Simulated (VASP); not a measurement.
Set up this calculation in VASP 6.6.1, as the native input.

```yaml
Task: single point
Functional: PBE
Potentials_or_basis: VASP PAW PBE potentials, release 64 (Li_sv, H)
Cutoff: 650 eV
k_mesh: 6 × 6 × 1
Occupations: gaussian, width 0.1 eV
Spin: no spin polarisation
Dipole_correction: yes
Further_INCAR_settings: ALGO = Normal; EDIFF = 1e-06; NBANDS = 9; NELMDL = -8
```

The structure of LiH lies in POSCAR:

```
LiH
1.0
    2.8996260000      0.0000000000      0.0000000000
    0.0000000000      2.8996260000      0.0000000000
    0.0000000000      0.0000000000     14.0000000000
Li H
1 1
Direct
    0.5000000000      0.5000000000      0.5000000000
    0.0000000000      0.0000000000      0.5000000000
```

The input as run:

INCAR

```
SYSTEM = LiH
PREC = Accurate ; ENCUT = 650
EDIFF = 1E-6 ; ISMEAR = 0
SIGMA = 0.1 ; LREAL = .False.
LASPH = .True. ; NELM = 120
ALGO = Normal ; ISIF = 2
LWAVE = .False. ; LCHARG = .False.
LDIPOL = .True. ; IDIPOL = 3
DIPOL = 0.5 0.5 0.500 ; GGA = PE
NBANDS = 9 ; GGA_COMPAT = .False.
NELMDL = -8
```

KPOINTS

```
Automatic mesh
0
Gamma
  6 6 1
  0 0 0
```

Potentials or basis: VASP PAW PBE potentials, release 64 (Li_sv, H).

Run with:

```bash
$ cat potpaw_PBE.64/Li_sv/POTCAR potpaw_PBE.64/H/POTCAR > POTCAR
$ mpirun -np 1 vasp_std > vasp.out
```

It gave:

```yaml
Band_gap_on_the_k_mesh: 1.68 eV, indirect (least direct gap 4.71 eV)
```

It took 10 s on 1 thread of Intel(R) Xeon(R) 6975P-C (Granite Rapids) (shared host), peak memory 0.24 GiB.
